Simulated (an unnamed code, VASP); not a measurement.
## TaN: VASP beside the unnamed code

```
Ta N
1.0
     0.27280    2.32288    2.32288
     2.32288    0.27280    2.32288
     2.32288    2.32288    0.27280
Ta N
1 1
Cartesian
  2.4593 2.4593 2.4593
  0.0000 0.0000 0.0000
```

Alike in both runs: task single point; functional PBE; k mesh 20 × 20 × 20; occupations gaussian, width 0.15 eV; no spin polarisation.

|  | VASP | unnamed code |
| --- | --- | --- |
| version | VASP 6.6.1 | unnamed code |
| potentials or method | VASP PAW PBE potentials, release 64 (Ta_sv_GW, N) | scalar-relativistic, plane waves, PAW |
| plane-wave cutoff (eV) | 700 | 520 |
| valence electrons in the cell | 18 | 18 |

VASP gave:

```
gap on the k mesh at the Fermi level (eV)                     : none
pressure (GPa)                                                : 16.5
traceless stress, the component that is largest in VASP (GPa) : -6.33
```

**Question.** Which values does the unnamed code return?

**Answer.** gap on the k mesh at the Fermi level (eV): none; pressure (GPa): 16.3; traceless stress, the component that is largest in VASP (GPa): -6.42.

A gap of «none» marks a metal or a gap that the smearing closes. The functional is the same, so the differences come from potentials, cutoffs and numerics.

Spin-orbit coupling is off throughout.

Cost of the runs:

|  | VASP | unnamed code |
| --- | --- | --- |
| wall time | not given | 26 s |
| run on | 1 core | 1 thread |
| processor | AMD EPYC 9R45 (Zen 5) | Arm Neoverse N1 |
| launch command | `mpirun -np 1 vasp_std > vasp.out` | `dft run input.yaml --threads 1 --pin off --max-ram 2048MiB --backend cpu --events-out ev --progress --plain --runs-dir out` |

Each run was timed once on a shared host, so it is rough. A run may also have computed things that aren't shown. The unnamed code was a development build.
